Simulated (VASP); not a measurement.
# Zr (P6_3/mmc) in VASP: a series of runs

Zr is run at these levels: r2SCAN; tasks: single point, relaxation of cell and atoms.

All numbers are computed with VASP 6.6.1; they aren't measurements. Logs are shortened: lines on timing, memory, paths and dates and some standing lists are left out, and cuts for length are marked.

## (1) The cell of the first run

The structure is hexagonal, space group P6_3/mmc (No. 194). The conventional cell has a = 3.240 Å, b = 3.240 Å, c = 5.171 Å, α = 90.00°, β = 90.00°, γ = 120.00°. Zr (site symmetry -6m2) has 12 Zr at 3.19 to 3.24 Å within 4.2 Å.

## (2) Single point, r2SCAN

The input, POSCAR:

```
Zr
1.0
    3.2402634745      0.0000000000      0.0000000000
   -1.6201317373      2.8061504839      0.0000000000
    0.0000000000      0.0000000000      5.1711722199
Zr
2
Direct
    0.3333333333      0.6666666667      0.2500000000
    0.6666666667      0.3333333333      0.7500000000
```

The input, INCAR.step1:

```
SYSTEM = Zr
ALGO = Normal
EDIFF = 1E-5
ENCUT = 550
GGA = PE
GGA_COMPAT = .FALSE.
ISMEAR = 0
LASPH = .TRUE.
LCHARG = .FALSE.
LREAL = .FALSE.
LWAVE = .TRUE.
NBANDS = 19
NELM = 120
PREC = Accurate
SIGMA = 0.02
```

The input, INCAR.step2:

```
SYSTEM = Zr
ALGO = Normal
EDIFF = 1E-6
ENCUT = 550
GGA_COMPAT = .FALSE.
ISIF = 2
ISMEAR = 0
ISTART = 1
LASPH = .TRUE.
LCHARG = .FALSE.
LMIXTAU = .TRUE.
LREAL = .FALSE.
LWAVE = .FALSE.
METAGGA = R2SCAN
NBANDS = 19
NELM = 120
PREC = Accurate
SIGMA = 0.02
```

The input, KPOINTS:

```
k-points
0
G
  8 8 5
  0 0 0
```

Potentials or basis: VASP PAW PBE potentials, release 64 (Zr_sv).

Launch:

```sh
> cat potpaw_PBE.64/Zr_sv/POTCAR > POTCAR
> cp INCAR.step1 INCAR
> mpirun -np 1 vasp_std > vasp.out
> cp INCAR.step2 INCAR
> mpirun -np 1 vasp_std > vasp.out
```

OUTCAR:

```text
SYSTEM = Zr
   EDIFF = 1E-6
   ENCUT = 550
   ISIF = 2
   ISMEAR = 0
   ISTART = 1
   LASPH = .TRUE.
   LREAL = .FALSE.
   METAGGA = R2SCAN
   NELM = 120
   PREC = Accurate

 ion  position               nearest neighbor table
   1  0.333  0.667  0.250-   2 3.19   2 3.19   2 3.19   2 3.19   2 3.19   2 3.19
   2  0.667  0.333  0.750-   1 3.19   1 3.19   1 3.19   1 3.19   1 3.19   1 3.19

  LATTYP: Found a hexagonal cell.
 ALAT       =     3.2402634745
 C/A-ratio  =     1.5959110303

  Lattice vectors:

 A1 = (   3.2402634745,   0.0000000000,   0.0000000000)
 A2 = (  -1.6201317373,   2.8061504839,   0.0000000000)
 A3 = (   0.0000000000,   0.0000000000,   5.1711722199)

Analysis of symmetry for initial positions (statically):
=====================================================================
 Subroutine PRICEL returns:
 Original cell was already a primitive cell.

 Routine SETGRP: Setting up the symmetry group for a
 hexagonal supercell.

 Subroutine GETGRP returns: Found 24 space group operations
 (whereof 12 operations were pure point group operations)
 out of a pool of 24 trial point group operations.

The static configuration has the point symmetry D_3d.
 The point group associated with its full space group is D_6h.

Analysis of symmetry for dynamics (positions and initial velocities):
=====================================================================
 Subroutine PRICEL returns:
 Original cell was already a primitive cell.

 Routine SETGRP: Setting up the symmetry group for a
 hexagonal supercell.

 Subroutine GETGRP returns: Found 24 space group operations
 (whereof 12 operations were pure point group operations)
 out of a pool of 24 trial point group operations.

The dynamic configuration has the point symmetry D_3d.
 The point group associated with its full space group is D_6h.

 Subroutine INISYM returns: Found 24 space group operations
 (whereof 12 operations are pure point group operations),
 and found     1 'primitive' translations

----------------------------------------------------------------------------------------

                                     Primitive cell

  volume of cell :      47.0197

  direct lattice vectors                    reciprocal lattice vectors
     3.240263474  0.000000000  0.000000000     0.308616879  0.178180038  0.000000000
    -1.620131737  2.806150484  0.000000000     0.000000000  0.356360076  0.000000000
     0.000000000  0.000000000  5.171172220     0.000000000  0.000000000  0.193379752

  length of vectors
     3.240263474  3.240263475  5.171172220     0.356360076  0.356360076  0.193379752

  position of ions in fractional coordinates (direct lattice)
     0.333333333  0.666666667  0.250000000
     0.666666667  0.333333333  0.750000000

  ion indices of the primitive-cell ions
   primitive index   ion index
                 1           1
                 2           2

----------------------------------------------------------------------------------------

 KPOINTS: k-points

Automatic generation of k-mesh.
 Grid dimensions read from file:
 generate k-points for:    8    8    5

 Generating k-lattice:

  Cartesian coordinates                     Fractional coordinates (reciprocal lattice)
     0.038577110  0.022272505  0.000000000     0.125000000  0.000000000  0.000000000
     0.000000000  0.044545010  0.000000000     0.000000000  0.125000000  0.000000000
     0.000000000  0.000000000  0.038675950     0.000000000  0.000000000  0.200000000

  Length of vectors
     0.044545010  0.044545010  0.038675950

  Shift w.r.t. Gamma in fractional coordinates (k-lattice)
     0.000000000  0.000000000  0.000000000

 Subroutine IBZKPT returns following result:
 ===========================================

 Found     30 irreducible k-points:

 Following reciprocal coordinates:
            Coordinates               Weight
  0.000000  0.000000  0.000000      1.000000
  0.125000  0.000000  0.000000      6.000000
  0.250000  0.000000  0.000000      6.000000
  0.375000 -0.000000  0.000000      6.000000
  0.500000  0.000000  0.000000      3.000000
  0.125000  0.125000  0.000000      6.000000
[... 16 lines left out ...]
  0.250000  0.000000  0.400000     12.000000
  0.375000 -0.000000  0.400000     12.000000
 [... further k-points ...]
   k-points           NKPTS =     30   k-points in BZ     NKDIM =     30   number of bands    NBANDS=     19
   number of dos      NEDOS =    301   number of ions     NIONS =      2
   total plane-waves  NPLWV =  31360
   dimension x,y,z NGX =    28 NGY =   28 NGZ =   40
   dimension x,y,z NGXF=    56 NGYF=   56 NGZF=   80
   ions per type =               2
   NGX,Y,Z   is equivalent  to a cutoff of  14.37, 14.37, 12.86 a.u.
   NGXF,Y,Z  is equivalent  to a cutoff of  28.73, 28.73, 25.72 a.u.
 SYSTEM =  Zr
   PREC   = accura    normal or accurate (medium, high low for compatibility)
   ISTART =      1    job   : 0-new  1-cont  2-samecut
   ICHARG =      0    charge: 1-file 2-atom 10-const
   ISPIN  =      1    spin polarized calculation?
   LNONCOLLINEAR =      F non collinear calculations
   LSORBIT =      F    spin-orbit coupling
   LASPH  =      T    aspherical Exc in radial PAW
   ENCUT  =  550.0 eV  40.42 Ry    6.36 a.u.   6.20  6.20  9.89*2*pi/ulx,y,z
   NELM   =    120;   NELMIN=  2; NELMDL=  0     # of ELM steps
   EDIFF  = 0.1E-05   stopping-criterion for ELM
   LREAL  =      F    real-space projection
   EDIFFG = 0.1E-04   stopping-criterion for IOM
   NSW    =      0    number of steps for IOM
   IBRION =     -1    ionic relax: 0-MD 1-quasi-New 2-CG
   NFREE  =      0    steps in history (QN), initial steepest desc. (CG)
   ISIF   =      2    stress and relaxation
   ISYM   =      2    0-nonsym 1-usesym 2-fastsym
   POTIM  = 0.5000    time-step for ionic-motion
   TEBEG  =    0.0;   TEEND  =   0.0 temperature during run
   PSTRESS=    0.0 pullay stress
   NELECT =      24.0000    total number of electrons
   NUPDOWN=      -1.0000    fix difference up-down
   EMIN   =  10.00;   EMAX   =-10.00  energy-range for DOS
   EFERMI =   0.00;   METHOD = LEGACY
   ISMEAR =     0;   SIGMA  =   0.02  broadening in eV -4-tet -1-fermi 0-gaus
   EFERMI_NEDOS =   21; number of points for ismear=-14 and -15
   IALGO  =     38    algorithm
   IMIX   =      4    mixing-type and parameters
     AMIX     =   0.40;   BMIX     =  1.00
     AMIX_MAG =   1.60;   BMIX_MAG =  1.00
  volume/ion in A,a.u.               =      23.51       158.65
  Fermi-wavevector in a.u.,A,eV,Ry     =   1.308334  2.472392 23.289592  1.711737
  Thomas-Fermi vector in A             =   2.439008
   LORBIT       =      0    0 simple, 1 ext, 2 COOP (PROOUT), +10 PAW based schemes
   METAGGA = R2SCAN    functional components
   LHFCALC =     F    Hartree Fock is set to
   AEXX    =    0.0000 exact exchange contribution
   IVDW    =     0    specifies the selected vdW correction
   LEPSILON=     F    determine dielectric tensor
   LRPA    =     F    only Hartree local field effects (RPA)
 non-spin polarized calculation
 Gauss-broadening in eV      SIGMA  =   0.02
  energy-cutoff  :      550.00
  volume of cell :       47.02
 maximum number of plane-waves:      1388
 NGX is ok and might be reduce to    28

 number of electron      24.0000000 magnetization

 Free energy of the ion-electron system (eV)
  ---------------------------------------------------
  ext. energy  EPLUGINS =         0.00000000
  ---------------------------------------------------
  free energy    TOTEN  =       -45.50005719 eV

  energy without entropy =      -45.49957035  energy(sigma->0) =      -45.49981377

 E-fermi :   8.9753     XC(G=0): -11.9002

 val. band max:        8.9664843470   @ k =   0.3750   0.2500   0.4000
 cond. band min:       9.0497014465   @ k =   0.2500   0.2500   0.4000
 fundamental gap:      0.0832170995
 Fermi energy:         8.9753486707

 k-point     1 :       0.0000    0.0000    0.0000
  band No.  band energies     occupation
      1     -41.6437      2.00000
      2     -41.4847      2.00000
      3     -19.4825      2.00000
      4     -18.5907      2.00000
      5     -18.5907      2.00000
      6     -18.4599      2.00000
[... 11 lines left out ...]
     18      11.3213      0.00000
     19      13.6083      0.00000

 k-point     2 :       0.1250    0.0000    0.0000
  band No.  band energies     occupation
      1     -41.6256      2.00000
      2     -41.4773      2.00000
      3     -19.4341      2.00000
      4     -18.6961      2.00000
      5     -18.6246      2.00000
      6     -18.5596      2.00000
[... 11 lines left out ...]
     18      11.0285      0.00000
     19      13.8651      0.00000

 k-point     3 :       0.2500    0.0000    0.0000
  band No.  band energies     occupation
      1     -41.5798      2.00000
      2     -41.4612      2.00000
      3     -19.3038      2.00000
      4     -18.9505      2.00000
      5     -18.8069      2.00000
      6     -18.7016      2.00000
[... 11 lines left out ...]
     18      12.0995      0.00000
     19      14.2356      0.00000

 k-point     4 :       0.3750   -0.0000    0.0000
  band No.  band energies     occupation
      1     -41.5282      2.00000
      2     -41.4505      2.00000
      3     -19.2031      2.00000
      4     -19.1372      2.00000
      5     -19.0384      2.00000
      6     -18.7742      2.00000
[... 407 lines left out ...]
     18      12.6833      0.00000
     19      13.4489      0.00000

 k-point    23 :       0.2500    0.0000    0.4000
  band No.  band energies     occupation
      1     -41.5391      2.00000
      2     -41.5025      2.00000
      3     -19.1844      2.00000
      4     -19.0402      2.00000
      5     -18.7562      2.00000
      6     -18.6338      2.00000
[... 11 lines left out ...]
     18      12.8529      0.00000
     19      13.4528      0.00000

 k-point    24 :       0.3750   -0.0000    0.4000
  band No.  band energies     occupation
      1     -41.5014      2.00000
      2     -41.4774      2.00000
      3     -19.3214      2.00000
      4     -19.2480      2.00000
      5     -18.7817      2.00000
      6     -18.6957      2.00000
[... 11 lines left out ...]
     18      13.5320      0.00000
     19      13.8828      0.00000

 [... further k-points ...]

------------------------ aborting loop because EDIFF is reached ----------------------------------------

  FORCE on cell =-STRESS in cart. coord.  units (eV):
  Direction    XX          YY          ZZ          XY          YZ          ZX
  --------------------------------------------------------------------------------------
  -------------------------------------------------------------------------------------
  Total        0.0057455      0.0057455     -0.0034010     -0.0000000     -0.0000000     -0.0000000
  in kB        0.1957764      0.1957764     -0.1158875     -0.0000000     -0.0000000     -0.0000000
  external PRESSURE =       0.0918884 kB  Pullay stress =       0.0000000 kB

 VOLUME and BASIS-vectors are now :
 -----------------------------------------------------------------------------
  energy-cutoff  :      550.00
  volume of cell :       47.02
      direct lattice vectors                 reciprocal lattice vectors
     3.240263474  0.000000000  0.000000000     0.308616879  0.178180038  0.000000000
    -1.620131737  2.806150484  0.000000000     0.000000000  0.356360076  0.000000000
     0.000000000  0.000000000  5.171172220     0.000000000  0.000000000  0.193379752

 POSITION                                       TOTAL-FORCE (eV/Angst)
 -----------------------------------------------------------------------------------
     -0.00000      1.87077      1.29279        -0.000000     -0.000000      0.000000
      1.62013      0.93538      3.87838         0.000000      0.000000      0.000000
 -----------------------------------------------------------------------------------
    total drift:                               -0.000000      0.000000     -0.000000

  FREE ENERGIE OF THE ION-ELECTRON SYSTEM (eV)
  ---------------------------------------------------
  free  energy   TOTEN  =       -45.5000571914 eV

  energy  without entropy=      -45.4995703466  energy(sigma->0) =      -45.49981377
```

Wall time 2.3 min (1 thread of Intel Xeon (Emerald Rapids), shared host); peak memory 0.18 GiB.

Results:

```yaml
Free_energy: -45.5001 eV
Pressure: 0.0 GPa
Band_gap_on_the_k_mesh: zero (bands 12 and 13 overlap by 1.20 eV)
```

Levels at points of the mesh, in eV from the Fermi level:
```
           k point  band 10  band 11  band 12  band 13  band 14  band 15
(0.00, 0.00, 0.00)    -3.21     0.93     0.94     0.94     1.07     1.67
(0.50, 0.00, 0.00)    -2.68    -2.27    -0.42     0.66     0.79     1.52
```

Caveat: the PAW data sets were made with another functional, which shifts forces and pressure a little.

## (3) Relaxation of cell and atoms, r2SCAN

This run uses another cell than the first one, of 23.28 Å³/atom.

The input, POSCAR:

```
Zr
1.0
    3.2320000000      0.0000000000      0.0000000000
   -1.6160000000      2.7989940000      0.0000000000
    0.0000000000      0.0000000000      5.1470000000
Zr
2
Direct
    0.3333333333      0.6666666667      0.2500000000
    0.6666666667      0.3333333333      0.7500000000
```

The input, INCAR.step1:

```
PREC = Accurate ; ENCUT = 550
ISMEAR = 0 ; SIGMA = 0.02
LREAL = False ; LASPH = True
NELM = 120 ; GGA = PE
ALGO = Normal ; EDIFF = 1E-5
LWAVE = True ; LCHARG = False
GGA_COMPAT = False ; IBRION = 2
ISIF = 3 ; EDIFFG = -0.005
NELMIN = 4 ; NSW = 100
```

The input, INCAR.step2:

```
PREC = Accurate ; ENCUT = 550
EDIFF = 1E-7 ; ISMEAR = 0
SIGMA = 0.02 ; LREAL = False
LASPH = True ; NELM = 120
ALGO = Normal ; ISIF = 3
LWAVE = False ; LCHARG = False
METAGGA = R2SCAN ; LMIXTAU = True
IBRION = 2 ; NSW = 80
EDIFFG = -0.03 ; ISTART = 1
GGA_COMPAT = False ; NELMIN = 4
```

The input, KPOINTS:

```
regular mesh
0
Gamma
  8 8 5
```

Potentials or basis: VASP PAW PBE potentials, release 64 (Zr_sv).

Launch:

```sh
> cat potpaw_PBE.64/Zr_sv/POTCAR > POTCAR
> cp INCAR.step1 INCAR
> mpirun -np 1 vasp_std > vasp.out
> cp INCAR.step2 INCAR
> mpirun -np 1 vasp_std > vasp.out
```

It took 5.5 min on 1 thread of Intel Xeon (Emerald Rapids), shared host; peak memory 0.2 GiB.

It converged, with:

```yaml
Free_energy: -45.5000 eV
Relaxed_volume: 23.52 Å³/atom
Relaxed_cell: a = 3.242 Å, b = 3.242 Å, c = 5.169 Å, α = 90.00°, β = 90.00°, γ = 120.00°
Space_group_after_relaxing_to_0.1_Å: P6_3/mmc (No. 194)
Energy_gained_by_relaxing: 0.7 meV/atom
Ionic_steps: 3
Pressure_after_relaxing: 0.0 GPa
Band_gap_on_the_k_mesh: zero (bands 12 and 13 overlap by 1.20 eV)
```

Step by step:
| step | energy change (eV) | largest force (eV/Å) | pressure (GPa) | volume (Å³) |
| --- | --- | --- | --- | --- |
| 1 | 0.0000 | 0.0000 | 0.97 | 46.56 |
| 2 | 0.0000 | 0.0000 | -0.92 | 47.52 |
| 3 | -0.0014 | 0.0000 | -0.01 | 47.04 |

Final structure:
```
Zr
1.0
     3.24160    0.00000    0.00000
    -1.62080    2.80731    0.00000
     0.00000    0.00000    5.16866
Zr
2
Direct
  0.33333 0.66667 0.25000
  0.66667 0.33333 0.75000
```

Levels at points of the mesh, in eV from the Fermi level:
```tsv
k point	band 9	band 10	band 11	band 12	band 13	band 14	band 15	band 16
(0.00, 0.00, 0.00)	-6.04	-3.21	0.93	0.93	0.94	1.08	1.67	1.67
(0.50, 0.00, 0.00)	-2.70	-2.68	-2.27	-0.43	0.65	0.79	1.52	5.08
```

Caveat: the PAW data sets were made with another functional, which shifts forces and pressure a little. Zero-point motion and thermal expansion aren't in these numbers.

The gap in the log of VASP goes by the Fermi energy; the results here count the filled bands.